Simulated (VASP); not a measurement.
# Pb (Fm-3m) in VASP: further runs

The runs below take Pb through single point, relaxation of cell and atoms, with LDA.

All numbers are computed with VASP 6.6.1; they aren't measurements. Logs are shortened: lines on timing, memory, paths and dates and some standing lists are left out, and cuts for length are marked.

## (1) The cell of the first run

The structure is cubic, space group Fm-3m (No. 225). The conventional cell has a = 4.878 Å, b = 4.878 Å, c = 4.878 Å, α = 90.00°, β = 90.00°, γ = 90.00°. Within 4.5 Å of Pb (site symmetry m-3m) lie 12 Pb at 3.45 Å.

## (2) Single point, LDA

INCAR

```
SYSTEM = Pb
PREC = Accurate
ENCUT = 520
EDIFF = 1E-7
ISMEAR = -1
SIGMA = 0.02
LREAL = .FALSE.
LASPH = .TRUE.
NELM = 80
ALGO = Normal
ISIF = 2
LWAVE = .FALSE.
LCHARG = .TRUE.
GGA = CA
LELF = .TRUE.
LVHAR = .TRUE.
NBANDS = 13
```

KPOINTS

```
regular mesh
0
G
  9 9 9
  0 0 0
```

POSCAR

```
Pb
1.0
    0.0000000000      2.4387672913      2.4387672913
    2.4387672913      0.0000000000      2.4387672913
    2.4387672913      2.4387672913      0.0000000000
Pb
1
Direct
    0.0000000000      0.0000000000      0.0000000000
```

Potentials or basis: VASP PAW LDA potentials, release 64 (Pb_d).

On the command line:

```bash
$ cat potpaw_LDA.64/Pb_d/POTCAR > POTCAR
$ mpirun -np 1 vasp_std > vasp.out
```

OUTCAR:

```text
SYSTEM = Pb
   PREC = Accurate
   ENCUT = 520
   EDIFF = 1E-7
   ISMEAR = -1
   LREAL = .FALSE.
   LASPH = .TRUE.
   NELM = 80
   ISIF = 2
   GGA = CA

 ion  position               nearest neighbor table
   1  0.000  0.000  0.000-

  LATTYP: Found a face centered cubic cell.
 ALAT       =     4.8775345826

  Lattice vectors:

 A1 = (   0.0000000000,   2.4387672913,   2.4387672913)
 A2 = (   2.4387672913,   0.0000000000,   2.4387672913)
 A3 = (   2.4387672913,   2.4387672913,   0.0000000000)

Analysis of symmetry for initial positions (statically):
=====================================================================
 Subroutine PRICEL returns:
 Original cell was already a primitive cell.

 Routine SETGRP: Setting up the symmetry group for a
 face centered cubic supercell.

 Subroutine GETGRP returns: Found 48 space group operations
 (whereof 48 operations were pure point group operations)
 out of a pool of 48 trial point group operations.

The static configuration has the point symmetry O_h .

Analysis of symmetry for dynamics (positions and initial velocities):
=====================================================================
 Subroutine PRICEL returns:
 Original cell was already a primitive cell.

 Routine SETGRP: Setting up the symmetry group for a
 face centered cubic supercell.

 Subroutine GETGRP returns: Found 48 space group operations
 (whereof 48 operations were pure point group operations)
 out of a pool of 48 trial point group operations.

The dynamic configuration has the point symmetry O_h .

 Subroutine INISYM returns: Found 48 space group operations
 (whereof 48 operations are pure point group operations),
 and found     1 'primitive' translations

----------------------------------------------------------------------------------------

                                     Primitive cell

  volume of cell :      29.0096

  direct lattice vectors                    reciprocal lattice vectors
     0.000000000  2.438767291  2.438767291    -0.205021611  0.205021611  0.205021611
     2.438767291  0.000000000  2.438767291     0.205021611 -0.205021611  0.205021611
     2.438767291  2.438767291  0.000000000     0.205021611  0.205021611 -0.205021611

  length of vectors
     3.448937779  3.448937779  3.448937779     0.355107848  0.355107848  0.355107848

  position of ions in fractional coordinates (direct lattice)
     0.000000000  0.000000000  0.000000000

  ion indices of the primitive-cell ions
   primitive index   ion index
                 1           1

----------------------------------------------------------------------------------------

 KPOINTS: regular mesh

Automatic generation of k-mesh.
 Grid dimensions read from file:
 generate k-points for:    9    9    9

 Generating k-lattice:

  Cartesian coordinates                     Fractional coordinates (reciprocal lattice)
    -0.022780179  0.022780179  0.022780179     0.111111111  0.000000000  0.000000000
     0.022780179 -0.022780179  0.022780179     0.000000000  0.111111111  0.000000000
     0.022780179  0.022780179 -0.022780179     0.000000000  0.000000000  0.111111111

  Length of vectors
     0.039456428  0.039456428  0.039456428

  Shift w.r.t. Gamma in fractional coordinates (k-lattice)
     0.000000000  0.000000000  0.000000000

 Subroutine IBZKPT returns following result:
 ===========================================

 Found     35 irreducible k-points:

 Following reciprocal coordinates:
            Coordinates               Weight
  0.000000  0.000000  0.000000      1.000000
  0.111111  0.000000  0.000000      8.000000
  0.222222  0.000000  0.000000      8.000000
  0.333333  0.000000  0.000000      8.000000
  0.444444  0.000000  0.000000      8.000000
  0.111111  0.111111  0.000000      6.000000
[... 16 lines left out ...]
 -0.333333  0.333333  0.000000     12.000000
  0.444444  0.444444  0.000000      6.000000
 [... further k-points ...]
   k-points           NKPTS =     35   k-points in BZ     NKDIM =     35   number of bands    NBANDS=     13
   number of dos      NEDOS =    301   number of ions     NIONS =      1
   total plane-waves  NPLWV =  21952
   dimension x,y,z NGX =    28 NGY =   28 NGZ =   28
   dimension x,y,z NGXF=    56 NGYF=   56 NGZF=   56
   ions per type =               1
   NGX,Y,Z   is equivalent  to a cutoff of  13.50, 13.50, 13.50 a.u.
   NGXF,Y,Z  is equivalent  to a cutoff of  26.99, 26.99, 26.99 a.u.
 SYSTEM =  Pb
   PREC   = accura    normal or accurate (medium, high low for compatibility)
   ISTART =      0    job   : 0-new  1-cont  2-samecut
   ICHARG =      2    charge: 1-file 2-atom 10-const
   ISPIN  =      1    spin polarized calculation?
   LNONCOLLINEAR =      F non collinear calculations
   LSORBIT =      F    spin-orbit coupling
   LASPH  =      T    aspherical Exc in radial PAW
   ENCUT  =  520.0 eV  38.22 Ry    6.18 a.u.   6.41  6.41  6.41*2*pi/ulx,y,z
   NELM   =     80;   NELMIN=  2; NELMDL= -5     # of ELM steps
   EDIFF  = 0.1E-06   stopping-criterion for ELM
   LREAL  =      F    real-space projection
   EDIFFG = 0.1E-05   stopping-criterion for IOM
   NSW    =      0    number of steps for IOM
   IBRION =     -1    ionic relax: 0-MD 1-quasi-New 2-CG
   NFREE  =      0    steps in history (QN), initial steepest desc. (CG)
   ISIF   =      2    stress and relaxation
   ISYM   =      2    0-nonsym 1-usesym 2-fastsym
   POTIM  = 0.5000    time-step for ionic-motion
   TEBEG  =    0.0;   TEEND  =   0.0 temperature during run
   PSTRESS=    0.0 pullay stress
   NELECT =      14.0000    total number of electrons
   NUPDOWN=      -1.0000    fix difference up-down
   EMIN   =  10.00;   EMAX   =-10.00  energy-range for DOS
   EFERMI =   0.00;   METHOD = LEGACY
   ISMEAR =    -1;   SIGMA  =   0.02  broadening in eV -4-tet -1-fermi 0-gaus
   EFERMI_NEDOS =   21; number of points for ismear=-14 and -15
   IALGO  =     38    algorithm
   IMIX   =      4    mixing-type and parameters
     AMIX     =   0.40;   BMIX     =  1.00
     AMIX_MAG =   1.60;   BMIX_MAG =  1.00
  volume/ion in A,a.u.               =      29.01       195.77
  Fermi-wavevector in a.u.,A,eV,Ry     =   1.284115  2.426625 22.435334  1.648951
  Thomas-Fermi vector in A             =   2.416328
   LORBIT       =      0    0 simple, 1 ext, 2 COOP (PROOUT), +10 PAW based schemes
   GGA     = CA    functional components
   LHFCALC =     F    Hartree Fock is set to
   AEXX    =    0.0000 exact exchange contribution
   IVDW    =     0    specifies the selected vdW correction
   LEPSILON=     F    determine dielectric tensor
   LRPA    =     F    only Hartree local field effects (RPA)
 non-spin polarized calculation
  energy-cutoff  :      520.00
  volume of cell :       29.01
 maximum number of plane-waves:       797
 NGX is ok and might be reduce to    28

 number of electron      13.9999999 magnetization

 Free energy of the ion-electron system (eV)
  ---------------------------------------------------
  ext. energy  EPLUGINS =         0.00000000
  ---------------------------------------------------
  free energy    TOTEN  =        -4.27125472 eV

  energy without entropy =       -4.27034534  energy(sigma->0) =       -4.27080003

 E-fermi :   7.3424     XC(G=0): -10.6688

 val. band max:        7.1331528499   @ k =  -0.2222   0.2222   0.0000
 cond. band min:       7.3456994650   @ k =  -0.2222   0.3333   0.1111
 fundamental gap:      0.2125466150
 Fermi energy:         7.3423640711

 k-point     1 :       0.0000    0.0000    0.0000
  band No.  band energies     occupation
      1      -9.5287      2.00000
      2      -9.5287      2.00000
      3      -9.5287      2.00000
      4      -9.3651      2.00000
      5      -9.3651      2.00000
      6      -4.5578      2.00000
      7      15.2196      0.00000
      8      15.2196      0.00000
      9      15.2196      0.00000
     10      17.3660      0.00000
     11      19.5541      0.00000
     12      20.3647      0.00000
     13      20.3647      0.00000

 k-point     2 :       0.1111    0.0000    0.0000
  band No.  band energies     occupation
      1      -9.5301      2.00000
      2      -9.5099      2.00000
      3      -9.5099      2.00000
      4      -9.3655      2.00000
      5      -9.3655      2.00000
      6      -4.3089      2.00000
      7      12.7920      0.00000
      8      14.9278      0.00000
      9      14.9278      0.00000
     10      17.0476      0.00000
     11      20.3649      0.00000
     12      20.8849      0.00000
     13      20.8849      0.00000

 k-point     3 :       0.2222    0.0000    0.0000
  band No.  band energies     occupation
      1      -9.5381      2.00000
      2      -9.4872      2.00000
      3      -9.4872      2.00000
      4      -9.3400      2.00000
      5      -9.3400      2.00000
      6      -3.5610      2.00000
      7       9.1982      0.00000
      8      14.3011      0.00000
      9      14.3011      0.00000
     10      16.7831      0.00000
     11      19.6395      0.00000
     12      20.4377      0.00000
     13      20.4377      0.00000

 k-point     4 :       0.3333    0.0000    0.0000
  band No.  band energies     occupation
      1      -9.5542      2.00000
      2      -9.4981      2.00000
      3      -9.4981      2.00000
      4      -9.2725      2.00000
      5      -9.2725      2.00000
      6      -2.3509      2.00000
      7       5.9468      2.00000
      8      13.6932      0.00000
      9      13.6932      0.00000
     10      16.7027      0.00000
     11      18.3817      0.00000
     12      19.5408      0.00000
     13      19.5408      0.00000

 k-point     5 :       0.4444    0.0000    0.0000
  band No.  band energies     occupation
      1      -9.5681      2.00000
      2      -9.5137      2.00000
      3      -9.5137      2.00000
      4      -9.2190      2.00000
      5      -9.2190      2.00000
      6      -0.9790      2.00000
      7       3.5304      2.00000
      8      13.3301      0.00000
      9      13.3301      0.00000
     10      16.8037      0.00000
     11      17.6024      0.00000
     12      19.0902      0.00000
     13      19.0902      0.00000

 k-point     6 :       0.1111    0.1111    0.0000
  band No.  band energies     occupation
      1      -9.5514      2.00000
      2      -9.4897      2.00000
      3      -9.4897      2.00000
      4      -9.3892      2.00000
      5      -9.3486      2.00000
      6      -4.2261      2.00000
      7      13.5644      0.00000
      8      13.9810      0.00000
      9      13.9810      0.00000
     10      16.5767      0.00000
     11      19.2913      0.00000
     12      21.7208      0.00000
     13      21.9018      0.00000

 k-point     7 :       0.2222    0.1111    0.0000
  band No.  band energies     occupation
      1      -9.5624      2.00000
      2      -9.4621      2.00000
      3      -9.4548      2.00000
      4      -9.3972      2.00000
      5      -9.3213      2.00000
      6      -3.6447      2.00000
      7      10.4349      0.00000
      8      13.1146      0.00000
      9      13.6842      0.00000
     10      16.7850      0.00000
     11      18.0007      0.00000
     12      21.1805      0.00000
     13      22.1887      0.00000
[... 193 lines left out ...]
 k-point    20 :       0.3333    0.3333    0.0000
  band No.  band energies     occupation
      1      -9.6724      2.00000
      2      -9.5475      2.00000
      3      -9.2666      2.00000
      4      -9.2666      2.00000
      5      -9.2589      2.00000
      6      -1.6143      2.00000
      7       7.5779      0.00002
      8      10.5056      0.00000
      9      10.5056      0.00000
     10      14.0282      0.00000
     11      14.7890      0.00000
     12      25.9053      0.00000
     13      25.9290      0.00000

 k-point    21 :       0.4444    0.3333    0.0000
  band No.  band energies     occupation
      1      -9.6725      2.00000
      2      -9.5673      2.00000
      3      -9.2766      2.00000
      4      -9.2400      2.00000
      5      -9.2016      2.00000
      6      -0.5155      2.00000
      7       5.9363      2.00000
      8       8.9482      0.00000
      9      10.1843      0.00000
     10      13.9743      0.00000
     11      15.7907      0.00000
     12      24.8256      0.00000
     13      25.2347      0.00000

 k-point    22 :      -0.4444    0.3333    0.0000
  band No.  band energies     occupation
      1      -9.6373      2.00000
      2      -9.5202      2.00000
      3      -9.2975      2.00000
      4      -9.2763      2.00000
      5      -9.2047      2.00000
      6       0.4950      2.00000
      7       4.9599      2.00000
      8       7.0249      2.00000
      9      10.4505      0.00000
     10      14.1562      0.00000
     11      18.4529      0.00000
     12      23.9270      0.00000
     13      24.1990      0.00000

 k-point    23 :      -0.3333    0.3333    0.0000
  band No.  band energies     occupation
      1      -9.5950      2.00000
      2      -9.4133      2.00000
      3      -9.3591      2.00000
      4      -9.3297      2.00000
      5      -9.2560      2.00000
      6       0.3363      2.00000
      7       5.6239      2.00000
      8       5.8763      2.00000
      9      11.2732      0.00000
     10      14.6424      0.00000
     11      21.6126      0.00000
     12      23.1686      0.00000
     13      23.2489      0.00000

 k-point    24 :       0.4444    0.4444    0.0000
  band No.  band energies     occupation
      1      -9.7140      2.00000
      2      -9.6106      2.00000
      3      -9.2273      2.00000
      4      -9.1841      2.00000
      5      -9.1841      2.00000
      6       0.3346      2.00000
      7       4.6915      2.00000
      8       9.6836      0.00000
      9       9.6836      0.00000
     10      13.2148      0.00000
     11      14.4304      0.00000
     12      25.9843      0.00000
     13      27.9655      0.00000

 [... further k-points ...]
[... 5 lines left out ...]
  --------------------------------------------------------------------------------------
  -------------------------------------------------------------------------------------
  Total        0.0119654      0.0119654      0.0119654      0.0000000     -0.0000000     -0.0000000
  in kB        0.6608421      0.6608421      0.6608421      0.0000000     -0.0000000     -0.0000000
  external PRESSURE =       0.6608421 kB  Pullay stress =       0.0000000 kB

 VOLUME and BASIS-vectors are now :
 -----------------------------------------------------------------------------
  energy-cutoff  :      520.00
  volume of cell :       29.01
      direct lattice vectors                 reciprocal lattice vectors
     0.000000000  2.438767291  2.438767291    -0.205021611  0.205021611  0.205021611
     2.438767291  0.000000000  2.438767291     0.205021611 -0.205021611  0.205021611
     2.438767291  2.438767291  0.000000000     0.205021611  0.205021611 -0.205021611

 POSITION                                       TOTAL-FORCE (eV/Angst)
 -----------------------------------------------------------------------------------
      0.00000      0.00000      0.00000         0.000000     -0.000000     -0.000000
 -----------------------------------------------------------------------------------
    total drift:                               -0.000000     -0.000000     -0.000000

  FREE ENERGIE OF THE ION-ELECTRON SYSTEM (eV)
  ---------------------------------------------------
  free  energy   TOTEN  =        -4.2712547176 eV

  energy  without entropy=       -4.2703453367  energy(sigma->0) =       -4.27080003
```

Run time: 24 s. Hardware: 1 thread of Oxide Virtual Turin-like, shared host; peak memory 0.11 GiB.

What came out:

- Free energy: -4.2713 eV
- Pressure: 0.1 GPa
- Band gap on the k mesh: zero (bands 7 and 8 overlap by 9.34 eV)

Levels at points of the mesh, in eV from the Fermi level:
```tsv
k point	band 4	band 5	band 6	band 7	band 8	band 9	band 10	band 11
(0.00, 0.00, 0.00)	-16.71	-16.71	-11.90	7.88	7.88	7.88	10.02	12.21
```

Caveat: spin-orbit coupling is left out, which moves the levels of the heavy elements.

## (3) Relaxation of cell and atoms, LDA

This run uses another cell than the first one, of 30.32 Å³/atom.

INCAR

```
SYSTEM = Pb
ALGO = Normal ; EDIFF = 1E-6
EDIFFG = -0.01 ; ENCUT = 600
GGA = CA ; IBRION = 2
ISIF = 3 ; ISMEAR = -1
LASPH = .TRUE. ; LCHARG = .FALSE.
LREAL = .FALSE. ; LWAVE = .FALSE.
NELM = 80 ; NSW = 60
PREC = Accurate ; SIGMA = 0.02
```

KPOINTS

```
k-points
0
G
  9 9 9
  0 0 0
```

POSCAR

```
Pb
1.0
    0.0000000000      2.4750200000      2.4750200000
    2.4750200000      0.0000000000      2.4750200000
    2.4750200000      2.4750200000      0.0000000000
Pb
1
Direct
    0.0000000000      0.0000000000      0.0000000000
```

Potentials or basis: VASP PAW LDA potentials, release 64 (Pb_d).

On the command line:

```bash
$ cat potpaw_LDA.64/Pb_d/POTCAR > POTCAR
$ mpirun -np 1 vasp_std > vasp.out
```

It took 46 s on 1 thread of Oxide Virtual Turin-like, shared host; peak memory 0.12 GiB.

It converged, with:

- Free energy: -4.2715 eV
- Relaxed volume: 29.09 Å³/atom
- Relaxed cell: a = 3.452 Å, b = 3.452 Å, c = 3.452 Å, α = 60.00°, β = 60.00°, γ = 60.00°
- Space group after relaxing (to 0.1 Å): Fm-3m (No. 225)
- Energy gained by relaxing: 8.3 meV/atom
- Ionic steps: 3
- Pressure after relaxing: 0.0 GPa
- Band gap on the k mesh: zero (bands 7 and 8 overlap by 9.31 eV)

Step by step:
```
step  energy change (eV)  largest force (eV/Å)  pressure (GPa)  volume (Å³)
   1              0.0000                0.0000           -2.09        30.32
   2             -0.0070                0.0000            0.95        28.62
   3             -0.0083                0.0000           -0.02        29.09
```

Final structure:
```
Pb
1.0
     0.00000    2.44102    2.44102
     2.44102    0.00000    2.44102
     2.44102    2.44102    0.00000
Pb
1
Direct
  0.00000 0.00000 0.00000
```

Levels at points of the mesh, in eV from the Fermi level:
```
           k point  band 5  band 6  band 7  band 8  band 9  band 10
(0.00, 0.00, 0.00)  -16.71  -11.88    7.85    7.85    7.85    10.02
```

Caveat: spin-orbit coupling is left out, which moves the levels of the heavy elements. Zero-point motion and thermal expansion aren't in these numbers.

The gap in the log of VASP goes by the Fermi energy; the results here count the filled bands.